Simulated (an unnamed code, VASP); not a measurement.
## MgSe: VASP beside the unnamed code

INCAR

```
  PREC = Accurate
  ENCUT = 600
  EDIFF = 1E-6
  ISMEAR = 0
  SIGMA = 0.1
  LREAL = F
  LASPH = T
  NELM = 120
  ALGO = Normal
  ISIF = 2
  LWAVE = F
  LCHARG = F
  GGA = PS
  NBANDS = 16
  GGA_COMPAT = F
```

KPOINTS

```
Automatic mesh
0
Gamma
  4 4 4
```

File POSCAR:

```
MgSe
1.0
    4.1979968241      0.0000000000      0.0000000000
    0.0000000000      4.1979968241      0.0000000000
    0.0000000000      0.0000000000      5.9368641112
Mg Se
2 2
Direct
    0.0000000000      0.0000000000      0.0000000000
    0.5000000000      0.5000000000      0.5000000000
    0.0000000000      0.5000000000      0.2500000000
    0.5000000000      1.0000000000      0.7500000000
```

Input for the unnamed code:

```yaml
crystal:
  lattice:
    - [4.1979968241, 0.0, 0.0]
    - [0.0, 4.1979968241, 0.0]
    - [0.0, 0.0, 5.9368641112]
  atoms:
    - { symbol: Mg, position: [0.0, 0.0, 0.0] }
    - { symbol: Se, position: [0.0, 0.5, 0.25] }
    - { symbol: Mg, position: [0.5, 0.5, 0.5] }
    - { symbol: Se, position: [0.5, 1.0, 0.75] }
basis:
  ecutwfc: 420
kpoints:
  mp_grid: { grid: [4, 4, 4] }
hamiltonian:
  xc: pbesol
  pseudopotentials: { kind: paw, paw: { folder: soft_1 } }
scf:
  occupations: { method: gaussian, width: 0.1 }
output:
  forces: true
  stress: true
  eigenvalues: true
```

Alike in both runs: task single point; functional PBEsol; k mesh 4 × 4 × 4; occupations gaussian, width 0.1 eV; no spin polarisation.

|  | VASP | unnamed code |
| --- | --- | --- |
| version | VASP 6.6.1 | unnamed code |
| potentials or method | VASP PAW PBE potentials, release 64 (Mg, Se), cutoff 600 eV | scalar-relativistic, plane waves, PAW |
| valence electrons in the cell | 16 | 52 |

|  | VASP | unnamed code | unnamed code less VASP |
| --- | --- | --- | --- |
| gap on the k mesh at the Fermi level (eV) | 2.52 | 2.52 | -0.003 |
| least direct gap on the mesh (eV) | 2.52 | 2.52 | -0.003 |

VASP's potentials were made for PBE, not for PBEsol, and the unnamed code warns of the same on its side. VASP's potentials hold 16 valence electrons a cell and the unnamed code's 52, so a difference there can come from the potentials and not from the codes.

Time and hardware:

|  | VASP | unnamed code |
| --- | --- | --- |
| wall time | not given | 2 s |
| run on | 1 core | 4 threads |
| processor | Intel Xeon 6975P-C | Intel Xeon Platinum 8259CL (Skylake/Cascade Lake) |
| launch command | `mpirun -np 1 vasp_std > vasp.out` | `dft run input.yaml --threads 4 --pin off --max-ram 10240MiB --backend cpu --events-out ev --progress --plain --runs-dir out` |

Each time is that of a single run on a shared host, so it is rough. A time includes anything else that the run computed. The unnamed code was a development build.
